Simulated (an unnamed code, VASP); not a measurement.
Two plane-wave programs on BaTiO3

Contents of INCAR:

```
PREC = Accurate ; ENCUT = 520
EDIFF = 1E-7 ; ISMEAR = 0
SIGMA = 0.05 ; LREAL = Auto
LASPH = T ; NELM = 100
ALGO = Normal ; ISIF = 2
LWAVE = F ; LCHARG = F
GGA = PE ; NBANDS = 73
```

File KPOINTS:

```
Automatic mesh
0
Gamma
  6 6 2
```

POSCAR

```
BaTiO3
1.0
    2.8630706609     -1.6529946168     -2.3563003513
    0.0000000000      3.3059892335     -2.3563003513
   10.5933614452      3.8018876186      5.4194908081
Ba Ti O
3 3 9
Direct
    0.4685394295      0.9950454834      0.7521515055
    0.9352060962      0.9950454834      0.0854848389
    0.7018727629      0.9950454834      0.4188181722
   -0.1656812699      0.4808124839      0.9235625054
    0.3009853968      0.4808124839      0.2568958387
    0.0676520635      0.4808124839      0.5902291720
   -0.1277024138      0.0222297307      0.9132979497
    0.3389642529      0.0222297307      0.2466312830
    0.1056309196      0.0222297307      0.5799646163
   -0.6170788341      0.5116061510      0.9132979497
   -0.1504121674      0.5116061510      0.2466312830
   -0.3837455007      0.5116061510      0.5799646163
    0.4581097548      0.5116061510      0.0764234231
    0.2247764215      0.5116061510      0.4097567564
   -0.0085569118      0.5116061510      0.7430900898
```

Input for the unnamed code:

```yaml
crystal:
  lattice:
    - [2.8630706609, -1.6529946168, -2.3563003513]
    - [0.0, 3.3059892335, -2.3563003513]
    - [10.5933614452, 3.8018876186, 5.4194908081]
  atoms:
    - { symbol: Ba, position: [0.4685394295, 0.9950454834, 0.7521515055] }
    - { symbol: Ba, position: [0.9352060962, 0.9950454834, 0.0854848389] }
    - { symbol: Ba, position: [0.7018727629, 0.9950454834, 0.4188181722] }
    - { symbol: Ti, position: [-0.1656812699, 0.4808124839, 0.9235625054] }
    - { symbol: Ti, position: [0.3009853968, 0.4808124839, 0.2568958387] }
    - { symbol: Ti, position: [0.0676520635, 0.4808124839, 0.590229172] }
    - { symbol: O, position: [-0.1277024138, 0.0222297307, 0.9132979497] }
    - { symbol: O, position: [0.3389642529, 0.0222297307, 0.246631283] }
    - { symbol: O, position: [0.1056309196, 0.0222297307, 0.5799646163] }
    - { symbol: O, position: [-0.6170788341, 0.511606151, 0.9132979497] }
    - { symbol: O, position: [-0.1504121674, 0.511606151, 0.246631283] }
    - { symbol: O, position: [-0.3837455007, 0.511606151, 0.5799646163] }
    - { symbol: O, position: [0.4581097548, 0.511606151, 0.0764234231] }
    - { symbol: O, position: [0.2247764215, 0.511606151, 0.4097567564] }
    - { symbol: O, position: [-0.0085569118, 0.511606151, 0.7430900898] }
basis:
  ecutwfc: 420
kpoints:
  mp_grid: { grid: [6, 6, 2] }
hamiltonian:
  xc: pbe
scf:
  occupations: { method: gaussian, width: 0.05 }
output:
  forces: true
  stress: true
  eigenvalues: true
```

Alike in both runs: task single point; functional PBE; k mesh 6 × 6 × 2; occupations gaussian, width 0.05 eV; no spin polarisation.

|  | VASP | unnamed code |
| --- | --- | --- |
| version | VASP 6.6.1 | unnamed code |
| potentials or method | VASP PAW PBE potentials, release 64 (Ba_sv, Ti_sv, O) | scalar-relativistic, plane waves, PAW |
| plane-wave cutoff (eV) | 520 | 420 |
| valence electrons in the cell | 120 | 120 |

|  | VASP | unnamed code | unnamed code less VASP |
| --- | --- | --- | --- |
| gap on the k mesh at the Fermi level (eV) | 0.63 | 0.64 | +0.006 |
| least direct gap on the mesh (eV) | 0.64 | 0.65 | +0.012 |
| pressure (GPa) | 4.5 | 2.6 | -1.90 |
| traceless stress, the component that is largest in VASP (GPa) | 10.83 | 10.28 | -0.547 |
| rms of the force components (eV/Å) | 1.392 | 1.299 | -0.0922 |

Atom by atom the forces differ by 0.130 eV/Å (rms over components).

Spin-orbit coupling is off throughout.

Time and hardware:

- unnamed code: 32 s of wall time on 2 threads of an Arm Neoverse V1, started by `dft run input.yaml --threads 2 --pin off --max-ram 5120MiB --backend cpu --events-out ev --progress --plain --runs-dir out`.

Each run was timed once on a shared host, so it is rough. A time includes anything else that the run computed. The unnamed code was a development build. These times show the scale of the cost.
